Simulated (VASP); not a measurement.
Ag2O:

```xyz
6
Lattice="4.7492 0.0000 0.0000 0.0000 4.7492 0.0000 0.0000 0.0000 4.7492" Properties=species:S:1:pos:R:3 pbc="T T T"
Ag    3.5619    1.1873    3.5619
Ag    3.5619    3.5619    1.1873
Ag    1.1873    3.5619    3.5619
Ag    1.1873    1.1873    1.1873
O     2.3746    2.3746    2.3746
O     0.0000    0.0000    0.0000
```

Base run:

```yaml
Program: VASP 6.6.1
Functional: PBEsol
Potentials_or_basis: VASP PAW PBE potentials, release 64 (Ag, O)
Cutoff: 600 eV
k_mesh: 6 × 6 × 6
Occupations: fermi-dirac, width 0.05 eV
Spin: no spin polarisation
```

Its results: pressure -2.4 GPa.

Task: The run is repeated on the same cell with these changes: functional from PBEsol to PBE. What comes out?

Result: Pressure 2.9 GPa.

PBE binds less tightly than PBEsol, so the same cell stands under more pressure.

Caveats: the PAW data sets were made with another functional, which shifts forces and pressure a little (at least some runs).

Wall times with 6 atoms in the input: PBEsol single point, 2.4 min on one MPI rank of AMD EPYC 7R43 (Zen 3); PBE single point, 2.6 min on one MPI rank of Intel Xeon 8259CL. Launch command: `mpirun -np 1 vasp_std > vasp.out`. This isn't a like-for-like benchmark. The hosts were shared with other jobs.
